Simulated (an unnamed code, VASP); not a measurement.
## Two plane-wave programs on Y3AlN4

INCAR

```
ALGO = Normal
EDIFF = 1E-7
ENCUT = 520
GGA = PE
ISIF = 2
ISMEAR = 0
LASPH = True
LCHARG = False
LREAL = False
LWAVE = False
NBANDS = 38
NELM = 60
PREC = Accurate
SIGMA = 0.1
```

File KPOINTS:

```
k-points
0
Gamma
  6 6 6
```

POSCAR

```
Y3AlN4
1.0
   -2.5199089000      2.5199089000      5.0398178000
    2.5199089000     -2.5199089000      5.0398178000
    2.5199089000      2.5199089000     -5.0398178000
Y Al N
3 1 4
Direct
    0.0000000000      0.0000000000      0.0000000000
    0.7500000000      0.2500000000      0.5000000000
    0.2500000000      0.7500000000      0.5000000000
    0.5000000000      0.5000000000      0.0000000000
    0.7500000000      0.7500000000      0.0000000000
    0.2500000000      0.2500000000      0.0000000000
    0.5000000000      0.0000000000      0.5000000000
    0.0000000000      0.5000000000      0.5000000000
```

Input for the unnamed code:

```yaml
crystal:
  lattice:
    - [-2.5199089, 2.5199089, 5.0398178]
    - [2.5199089, -2.5199089, 5.0398178]
    - [2.5199089, 2.5199089, -5.0398178]
  atoms:
    - { symbol: "Y", position: [0.0, 0.0, 0.0] }
    - { symbol: "Y", position: [0.75, 0.25, 0.5] }
    - { symbol: "Y", position: [0.25, 0.75, 0.5] }
    - { symbol: Al, position: [0.5, 0.5, 0.0] }
    - { symbol: "N", position: [0.75, 0.75, 0.0] }
    - { symbol: "N", position: [0.25, 0.25, 0.0] }
    - { symbol: "N", position: [0.5, 0.0, 0.5] }
    - { symbol: "N", position: [0.0, 0.5, 0.5] }
basis:
  ecutwfc: 420
kpoints:
  mp_grid: { grid: [6, 6, 6] }
hamiltonian:
  xc: pbe
scf:
  occupations: { method: gaussian, width: 0.1 }
  lower_state_search: "off"
output:
  forces: true
  stress: true
  eigenvalues: true
```

Alike in both runs: task single point; functional PBE; k mesh 6 × 6 × 6; occupations gaussian, width 0.1 eV; no spin polarisation.

|  | VASP | unnamed code |
| --- | --- | --- |
| version | VASP 6.6.1 | unnamed code |
| potentials or method | VASP PAW PBE potentials, release 64 (Y_sv, Al, N) | scalar-relativistic, plane waves, PAW |
| plane-wave cutoff (eV) | 520 | 420 |
| valence electrons in the cell | 56 | 56 |

VASP gave:

- gap on the k mesh at the Fermi level (eV): 0.38
- least direct gap on the mesh (eV): 0.38
- pressure (GPa): -18.8
- traceless stress, the component that is largest in VASP (GPa): -1.07
- rms of the force components (eV/Å): 0.089

Task: Which values does the unnamed code return?

Result: gap on the k mesh at the Fermi level (eV): 0.39; least direct gap on the mesh (eV): 0.39; pressure (GPa): -18.7; traceless stress, the component that is largest in VASP (GPa): -1.08; rms of the force components (eV/Å): 0.090.

Atom by atom the forces differ by 0.001 eV/Å (rms over components).

How long it took:

|  | unnamed code | VASP |
| --- | --- | --- |
| wall time | 6.9 s | not given |
| run on | 1 thread | 1 core |
| processor | Intel Xeon Platinum 8259CL (Skylake/Cascade Lake) | Intel Xeon 8259CL |
| launch command | `dft run input.yaml --threads 1 --pin off --max-ram 2560MiB --backend cpu --events-out ev --progress --plain --runs-dir out` | `mpirun -np 1 vasp_std > vasp.out` |

Each time is that of a single run on a host shared with other jobs, which can slow it. A run may also have computed things that aren't shown. The unnamed code was a development build.
